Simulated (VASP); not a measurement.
Zn:

```
Zn
1.0
    -1.37396    1.37396    2.09027
     1.37396   -1.37396    2.09027
     1.37396    1.37396   -2.09027
Zn
1
Direct
  0.00000 0.00000 0.00000
```

```yaml
Program: VASP 6.6.1
Task: relaxation of cell and atoms
Functional: PBE
Potentials_or_basis: VASP PAW PBE potentials, release 64 (Zn)
Cutoff: 500 eV
k_mesh: 28 × 28 × 28
Occupations: gaussian, width 0.1 eV
Spin: no spin polarisation
```

At the start: pressure -2.1 GPa; volume 15.78 Å³/atom.

Problem. Where does the relaxation end?

Solution. Over 8 steps the energy falls by 13.9 meV/atom and the volume is 15.22 Å³/atom (-3.6 %); space group I4/mmm (No. 139, to 0.1 Å) before, Fm-3m (No. 225, to 0.1 Å).

The path:
| step | energy change (eV) | largest force (eV/Å) | pressure (GPa) | volume (Å³) |
| --- | --- | --- | --- | --- |
| 1 | 0.0000 | 0.0000 | -2.06 | 15.78 |
| 2 | -0.0085 | 0.0000 | -0.34 | 15.32 |
| 3 | -0.0105 | 0.0000 | 1.04 | 15.01 |
| 4 | -0.0131 | 0.0000 | 0.43 | 15.13 |
| 5 | -0.0135 | 0.0000 | -0.48 | 15.32 |
| 6 | -0.0139 | 0.0000 | -0.13 | 15.25 |
| 7 | -0.0139 | 0.0000 | -0.09 | 15.24 |
| 8 | -0.0139 | 0.0000 | 0.00 | 15.22 |

Final structure:
```yaml
crystal:
  lattice:
    - [-1.39066, 1.39066, 1.96720]
    - [1.39066, -1.39066, 1.96720]
    - [1.39066, 1.39066, -1.96720]
  atoms:
    - { symbol: Zn, position: [0.00000, 0.00000, 0.00000] }
```

The PBE cell relaxation behind this took 27 min of wall time on one MPI rank of virtual AMD Turin. Launch command: `mpirun -np 1 vasp_std > vasp.out`. The host was shared with other jobs, which can slow a run.
